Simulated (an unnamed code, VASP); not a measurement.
WC: VASP beside the unnamed code

File INCAR:

```
SYSTEM = WC
PREC     = Accurate       ! precision mode
ENCUT    = 520            ! plane-wave cutoff, eV
EDIFF    = 1E-6           ! SCF threshold, eV
ISMEAR   = 0              ! smearing method
SIGMA    = 0.15           ! smearing width, eV
LREAL    = .False.        ! projectors in reciprocal space
LASPH    = .True.         ! aspherical terms in the spheres
NELM     = 100            ! most SCF steps
ALGO     = Normal         ! electronic algorithm
ISIF     = 2              ! what is computed and relaxed
LWAVE    = .False.        ! write WAVECAR
LCHARG   = .False.        ! write CHGCAR
GGA      = PE             ! functional
NBANDS   = 16             ! bands
```

Contents of KPOINTS:

```
Automatic mesh
0
Gamma
  18 18 16
  0 0 0
```

Contents of POSCAR:

```
WC
1.0
    2.9005014360      0.0000000000      0.0000000000
   -1.4502507180      2.5119079273      0.0000000000
    0.0000000000      0.0000000000      2.8290000000
W C
1 1
Direct
    0.0000000000      0.0000000000     -0.0795334040
    0.6666666667      0.3333333333      0.5000000000
```

Input for the unnamed code:

```yaml
crystal:
  lattice:
    - [2.900501436, 0.0, 0.0]
    - [-1.450250718, 2.5119079273, 0.0]
    - [0.0, 0.0, 2.829]
  atoms:
    - { symbol: W, position: [0.0, 0.0, -0.079533404] }
    - { symbol: C, position: [0.6666666667, 0.3333333333, 0.5] }
basis:
  ecutwfc: 420
kpoints:
  mp_grid: { grid: [18, 18, 16] }
hamiltonian:
  xc: pbe
scf:
  occupations: { method: gaussian, width: 0.15 }
output:
  forces: true
  stress: true
  eigenvalues: true
```

Alike in both runs: task single point; functional PBE; k mesh 18 × 18 × 16; occupations gaussian, width 0.15 eV; no spin polarisation.

|  | VASP | unnamed code |
| --- | --- | --- |
| version | VASP 6.6.1 | unnamed code |
| potentials or method | VASP PAW PBE potentials, release 64 (W_sv, C) | scalar-relativistic, plane waves, PAW |
| plane-wave cutoff (eV) | 520 | 420 |
| valence electrons in the cell | 18 | 18 |

|  | VASP | unnamed code | unnamed code less VASP |
| --- | --- | --- | --- |
| gap on the k mesh at the Fermi level (eV) | none | none | - |
| pressure (GPa) | 21.2 | 20.0 | -1.27 |
| traceless stress, the component that is largest in VASP (GPa) | 2.17 | 2.03 | -0.143 |
| rms of the force components (eV/Å) | 2.106 | 2.089 | -0.0167 |

Atom by atom the forces differ by 0.017 eV/Å (rms over components). A gap of «none» marks a metal or a gap that the smearing closes.

Spin-orbit coupling is off throughout.

Time and hardware:

|  | VASP | unnamed code |
| --- | --- | --- |
| wall time | not given | 7.5 s |
| run on | 1 core | 1 thread |
| processor | Intel Xeon 6975P-C (Granite Rapids) | Intel Xeon Platinum 8488C (Sapphire Rapids) |
| launch command | `mpirun -np 1 vasp_std > vasp.out` | `dft run input.yaml --threads 1 --pin off --max-ram 2560MiB --backend cpu --events-out ev --progress --plain --runs-dir out` |

Each time is that of a single run on a shared host, so it is rough. A time includes anything else that the run computed. The unnamed code was a development build.
